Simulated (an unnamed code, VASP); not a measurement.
**CoSi2: VASP beside the unnamed code**

```xyz
3
Lattice="0.0000 2.6564 2.6564 2.6564 0.0000 2.6564 2.6564 2.6564 0.0000" Properties=species:S:1:pos:R:3 pbc="T T T"
Co    0.0000    0.0000    0.0000
Si    3.9846    3.9846    3.9846
Si    1.3282    1.3282    1.3282
```

Alike in both runs: task single point; functional PBE; k mesh 6 × 6 × 6; occupations gaussian, width 0.1 eV; no spin polarisation.

|  | VASP | unnamed code |
| --- | --- | --- |
| version | VASP 6.6.1 | unnamed code |
| potentials or method | VASP PAW PBE potentials, release 64 (Co, Si) | scalar-relativistic, plane waves, PAW |
| plane-wave cutoff (eV) | 600 | 420 |
| valence electrons in the cell | 17 | 25 |

|  | VASP | unnamed code | unnamed code less VASP |
| --- | --- | --- | --- |
| gap on the k mesh at the Fermi level (eV) | none | none | - |
| pressure (GPa) | 4.9 | 5.1 | +0.19 |

A gap of «none» marks a metal or a gap that the smearing closes. The functional is the same, so the differences come from potentials, cutoffs and numerics. VASP's potentials hold 17 valence electrons a cell and the unnamed code's 25, so a difference there can come from the potentials and not from the codes.

Time and hardware:

- unnamed code: 0.99 s of wall time on 1 thread of an Arm Neoverse V2, started by `dft run input.yaml --threads 1 --pin off --max-ram 2560MiB --backend cpu --events-out ev --progress --plain --runs-dir out`.

Each run was timed once on a host shared with other jobs, which can slow it. A run may also have computed things that aren't shown. The unnamed code was a development build. These times show the scale of the cost.
